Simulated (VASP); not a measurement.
# Y2CF2 (P-3m1) in VASP: notebook, part 2 of 2

VASP 6.6.1. The steps go on from the part before.

### 3 Relaxation of cell and atoms, PBE+D3(BJ)

This run uses another cell than the first one, of 15.02 Å³/atom.

File INCAR:

```
ALGO     = Normal         # electronic algorithm
EDIFF    = 1E-7           # SCF threshold, eV
EDIFFG   = -0.005         # ionic threshold
ENCUT    = 600            # plane-wave cutoff, eV
GGA      = PE             # functional
IBRION   = 2              # ionic algorithm
ISIF     = 3              # what is computed and relaxed
ISMEAR   = 0              # smearing method
IVDW     = 12             # dispersion correction
LASPH    = T              # aspherical terms in the spheres
LCHARG   = F              # write CHGCAR
LREAL    = F              # projectors in reciprocal space
LWAVE    = F              # write WAVECAR
NELM     = 80             # most SCF steps
NSW      = 70             # ionic steps
PREC     = Accurate       # precision mode
SIGMA    = 0.02           # smearing width, eV
```

File KPOINTS:

```
k-points
0
Gamma
  9 9 4
```

File POSCAR:

```
Y2CF2
1.0
    3.6592257262      0.0000000000      0.0000000000
   -1.8296128631      3.1689824371      0.0000000000
    0.0000000000      0.0000000000      6.4746274084
Y C F
2 1 2
Direct
    0.3333333333      0.6666666667      0.2096756881
    0.6666666667      0.3333333333      0.7903243119
    0.0000000000      0.0000000000      0.0000000000
    0.3333333333      0.6666666667      0.6182228897
    0.6666666667      0.3333333333      0.3817771103
```

Potentials or basis: VASP PAW PBE potentials, release 64 (Y_sv, C, F).

Launch:

```sh
cat potpaw_PBE.64/Y_sv/POTCAR potpaw_PBE.64/C/POTCAR potpaw_PBE.64/F/POTCAR > POTCAR
mpirun -np 1 vasp_std > vasp.out
```

OUTCAR:

```text
EDIFF = 1E-7
   EDIFFG = -0.005
   ENCUT = 600
   GGA = PE
   IBRION = 2
   ISIF = 3
   ISMEAR = 0
   IVDW = 12
   LASPH = T
   LREAL = F
   NELM = 80
   NSW = 70
   PREC = Accurate
 IVDW          = 12

 ion  position               nearest neighbor table
   1  0.333  0.667  0.210-   5 2.39   5 2.39   5 2.39   3 2.51   3 2.51   3 2.51   4 2.65   2 3.44
                             2 3.44   2 3.44   2 4.31   2 4.31   2 4.31
   2  0.667  0.333  0.790-   4 2.39   4 2.39   4 2.39   3 2.51   3 2.51   3 2.51   5 2.65   1 3.44
                             1 3.44   1 3.44   1 4.31   1 4.31   1 4.31
   3  0.000  0.000  0.000-   1 2.51   2 2.51   2 2.51   1 2.51   2 2.51   1 2.51
   4  0.333  0.667  0.618-   2 2.39   2 2.39   2 2.39   1 2.65
   5  0.667  0.333  0.382-   1 2.39   1 2.39   1 2.39   2 2.65

  LATTYP: Found a hexagonal cell.
 ALAT       =     3.6592257262
 C/A-ratio  =     1.7693981987

  Lattice vectors:

 A1 = (   3.6592257262,   0.0000000000,   0.0000000000)
 A2 = (  -1.8296128631,   3.1689824371,   0.0000000000)
 A3 = (   0.0000000000,   0.0000000000,   6.4746274084)

Analysis of symmetry for initial positions (statically):
=====================================================================
 Subroutine PRICEL returns:
 Original cell was already a primitive cell.

 Routine SETGRP: Setting up the symmetry group for a
 hexagonal supercell.

 Subroutine GETGRP returns: Found 12 space group operations
 (whereof 12 operations were pure point group operations)
 out of a pool of 24 trial point group operations.

The static configuration has the point symmetry D_3d.

Analysis of symmetry for dynamics (positions and initial velocities):
=====================================================================
 Subroutine PRICEL returns:
 Original cell was already a primitive cell.

 Routine SETGRP: Setting up the symmetry group for a
 hexagonal supercell.

 Subroutine GETGRP returns: Found 12 space group operations
 (whereof 12 operations were pure point group operations)
 out of a pool of 24 trial point group operations.

The dynamic configuration has the point symmetry D_3d.

 Subroutine INISYM returns: Found 12 space group operations
 (whereof 12 operations are pure point group operations),
 and found     1 'primitive' translations

----------------------------------------------------------------------------------------

[... 107 lines left out ...]
   TEBEG  =    0.0;   TEEND  =   0.0 temperature during run
   PSTRESS=    0.0 pullay stress
   NELECT =      40.0000    total number of electrons
   NUPDOWN=      -1.0000    fix difference up-down
   EMIN   =  10.00;   EMAX   =-10.00  energy-range for DOS
   EFERMI =   0.00;   METHOD = LEGACY
   ISMEAR =     0;   SIGMA  =   0.02  broadening in eV -4-tet -1-fermi 0-gaus
   EFERMI_NEDOS =   21; number of points for ismear=-14 and -15
   IALGO  =     38    algorithm
   IMIX   =      4    mixing-type and parameters
     AMIX     =   0.40;   BMIX     =  1.00
     AMIX_MAG =   1.60;   BMIX_MAG =  1.00
  volume/ion in A,a.u.               =      15.02       101.33
  Fermi-wavevector in a.u.,A,eV,Ry     =   1.327151  2.507951 23.964334  1.761329
  Thomas-Fermi vector in A             =   2.456484
   LORBIT       =      0    0 simple, 1 ext, 2 COOP (PROOUT), +10 PAW based schemes
   GGA     = PE    functional components
   LHFCALC =     F    Hartree Fock is set to
   AEXX    =    0.0000 exact exchange contribution
   IVDW    =    12    specifies the selected vdW correction
   LEPSILON=     F    determine dielectric tensor
   LRPA    =     F    only Hartree local field effects (RPA)
 conjugate gradient relaxation of ions
 non-spin polarized calculation
 Gauss-broadening in eV      SIGMA  =   0.02
  energy-cutoff  :      600.00
  volume of cell :       75.08
 maximum number of plane-waves:      2539
 NGX is ok and might be reduce to    30

--------------------------------------- Ionic step        1  -------------------------------------------

 number of electron      39.9999995 magnetization

 Free energy of the ion-electron system (eV)
  ---------------------------------------------------
  ext. energy  EPLUGINS =         0.00000000
  ---------------------------------------------------
  free energy    TOTEN  =       -37.90844752 eV

  energy without entropy =      -37.90844752  energy(sigma->0) =      -37.90844752

------------------------ aborting loop because EDIFF is reached ----------------------------------------

 Edisp (eV)   -1.07681

 E8    (eV) :    -0.4902
[... 335 lines left out ...]
--------------------------------------- Ionic step        9  -------------------------------------------

 number of electron      39.9999980 magnetization

 Free energy of the ion-electron system (eV)
  ---------------------------------------------------
  ext. energy  EPLUGINS =         0.00000000
  ---------------------------------------------------
  free energy    TOTEN  =       -37.89561126 eV

  energy without entropy =      -37.89561126  energy(sigma->0) =      -37.89561126

 E-fermi :   3.9134     XC(G=0): -10.5470

 val. band max:        3.8104363187   @ k =   0.0000   0.0000   0.5000
 cond. band min:       4.9866556196   @ k =   0.4444  -0.0000   0.0000
 fundamental gap:      1.1762193008
 Fermi energy:         3.9134303316

 k-point     1 :       0.0000    0.0000    0.0000
  band No.  band energies     occupation
      1     -37.7200      2.00000
      2     -37.6516      2.00000
      3     -21.3949      2.00000
      4     -20.5539      2.00000
      5     -17.6201      2.00000
      6     -17.5623      2.00000
[... 637 lines left out ...]
     23       7.9643      0.00000
     24       8.7199      0.00000

 [... further k-points ...]

------------------------ aborting loop because EDIFF is reached ----------------------------------------

 Edisp (eV)   -1.10556

 E8    (eV) :    -0.5033
[... 28 lines left out ...]
  FREE ENERGIE OF THE ION-ELECTRON SYSTEM (eV)
  ---------------------------------------------------
  free  energy   TOTEN  =       -39.0011702014 eV

  energy  without entropy=      -39.0011702014  energy(sigma->0) =      -39.00117020

 reached required accuracy - stopping structural energy minimisation
```

OSZICAR:

```text
N       E                     dE             d eps       ncg     rms          rms(c)
DAV:   1     0.266678972039E+03    0.26668E+03   -0.24079E+04  2064   0.185E+03
DAV:   2    -0.255302169824E+02   -0.29221E+03   -0.28760E+03  2480   0.402E+02
DAV:   3    -0.440355088478E+02   -0.18505E+02   -0.18475E+02  3248   0.909E+01
[... 95 lines left out ...]
DAV:   1    -0.378956144398E+02   -0.13211E-03   -0.64033E-03  2064   0.615E-01    0.298E-02
DAV:   2    -0.378956165046E+02   -0.20647E-05   -0.15276E-04  2640   0.926E-02    0.186E-02
DAV:   3    -0.378956124578E+02    0.40468E-05   -0.65305E-06  2608   0.198E-02    0.874E-03
DAV:   4    -0.378956113487E+02    0.11090E-05   -0.25311E-06  2712   0.125E-02    0.314E-03
DAV:   5    -0.378956112628E+02    0.85942E-07   -0.24748E-07  2376   0.307E-03
   9 F= -.39001170E+02 E0= -.39001170E+02  d E =-.178048E-04
```

CONTCAR:

```text
Y2CF2
   1.00000000000000
     3.6382597885303491    0.0000000000000000    0.0000000000000000
    -1.8191298942651746    3.1508254024634157   -0.0000000000000000
     0.0000000000000000    0.0000000000000000    6.3842208548628614
  Y               C               F
     2     1     2
Direct
     0.3333333332999970    0.6666666667000030    0.2114734698862559
     0.6666666667000030    0.3333333332999970    0.7885265301137442
     0.0000000000000000    0.0000000000000000    0.0000000000000000
     0.3333333332999970    0.6666666667000030    0.6152731809264795
     0.6666666667000030    0.3333333332999970    0.3847268190735206

  0.00000000E+00  0.00000000E+00  0.00000000E+00
  0.00000000E+00  0.00000000E+00  0.00000000E+00
  0.00000000E+00  0.00000000E+00  0.00000000E+00
  0.00000000E+00  0.00000000E+00  0.00000000E+00
  0.00000000E+00  0.00000000E+00  0.00000000E+00
```

Wall time 18 min (1 thread of Intel Xeon Platinum 8259CL at 2.50GHz (Skylake/Cascade Lake), shared host); peak memory 0.3 GiB.

What came out:

* Free energy: -39.0012 eV
* Relaxed volume: 14.64 Å³/atom
* Relaxed cell: a = 3.638 Å, b = 3.638 Å, c = 6.384 Å, α = 90.00°, β = 90.00°, γ = 120.00°
* Space group after relaxing (to 0.1 Å): P-3m1 (No. 164)
* Energy gained by relaxing: 3.2 meV/atom
* Ionic steps: 9
* Pressure after relaxing: 0.0 GPa
* Largest force after relaxing: 0.004 eV/Å
* Band gap on the k mesh: 1.18 eV (least direct gap 1.32 eV)
* Dispersion energy per atom: -0.221 eV

Forces in eV/Å, atoms in the order of the input:
```
Y    0.000  0.000  0.003
Y    0.000  0.000 -0.003
C    0.000  0.000  0.000
F    0.000  0.000  0.004
F    0.000  0.000 -0.004
```

Step by step:
| step | energy change (eV) | largest force (eV/Å) | pressure (GPa) | volume (Å³) |
| --- | --- | --- | --- | --- |
| 1 | 0.0000 | 0.0025 | -2.59 | 75.08 |
| 2 | -0.0084 | 0.1501 | 1.71 | 72.47 |
| 3 | -0.0135 | 0.0929 | 0.00 | 73.45 |
| 4 | -0.0143 | 0.0642 | 0.00 | 73.38 |
| 5 | -0.0145 | 0.0668 | 0.01 | 73.33 |
| 6 | -0.0151 | 0.0490 | 0.00 | 73.29 |
| 7 | -0.0159 | 0.0070 | 0.00 | 73.19 |
| 8 | -0.0159 | 0.0079 | 0.00 | 73.18 |
| 9 | -0.0159 | 0.0040 | 0.00 | 73.19 |

Final structure:
```
CELL_PARAMETERS angstrom
3.63826 0.00000 0.00000
-1.81913 3.15083 0.00000
0.00000 0.00000 6.38422
ATOMIC_POSITIONS crystal
Y 0.33333 0.66667 0.21147
Y 0.66667 0.33333 0.78853
C 0.00000 0.00000 0.00000
F 0.33333 0.66667 0.61527
F 0.66667 0.33333 0.38473
```

Levels at points of the mesh, in eV from the valence-band top:
```tsv
k point	band 17	band 18	band 19	band 20	band 21	band 22	band 23	band 24
(0.00, 0.00, 0.00)	-5.91	-1.28	-0.01	-0.01	3.02	3.02	3.18	4.06
(0.00, 0.00, 0.50)	-5.41	-1.48	0.00	0.00	3.14	3.14	3.32	4.39
```
